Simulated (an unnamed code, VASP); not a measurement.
## One calculation of CdSn2O3, two programs

```
CELL_PARAMETERS angstrom
6.10780 0.00000 0.00000
-3.05390 5.28951 0.00000
0.00000 0.00000 3.07273
ATOMIC_POSITIONS crystal
Cd 0.00000 0.00000 0.00000
Sn 0.33333 0.66667 0.50000
Sn 0.66667 0.33333 0.50000
O 0.50000 0.00000 0.00000
O 0.00000 0.50000 0.00000
O 0.50000 0.50000 0.00000
```

Alike in both runs: task relaxation of cell and atoms; functional PBE; k mesh 6 × 6 × 12; occupations gaussian, width 0.1 eV; no spin polarisation.

```csv
,VASP,unnamed code
version,VASP 6.6.1,unnamed code
potentials or method,"VASP PAW PBE potentials, release 64 (Cd, Sn_d, O)","scalar-relativistic, plane waves, PAW"
plane-wave cutoff (eV),600,420
valence electrons in the cell,58,66
```

```csv
,VASP,unnamed code,unnamed code less VASP
"gap on the k mesh at the Fermi level, each at its own relaxed structure (eV)",none,none,-
relaxed volume (Å³/atom),16.43,16.43,+0.003
relaxed length of the cell vector where the two differ most in proportion (Å),3.074,3.073,-0.0012
```

A gap of «none» marks a metal or a gap that the smearing closes. VASP's potentials hold 58 valence electrons a cell and the unnamed code's 66, so a difference there can come from the potentials and not from the codes.

How long it took:

- unnamed code: 20 s of wall time on 1 thread of an Intel Xeon 6975P-C (Granite Rapids), started by `dft run input.yaml --threads 1 --pin off --max-ram 2560MiB --backend cpu --events-out ev --progress --plain --runs-dir out`.

Each time is that of a single run on a shared host, so it is rough. The unnamed code's time covers its whole relaxation, of 4 steps. The unnamed code was a development build.
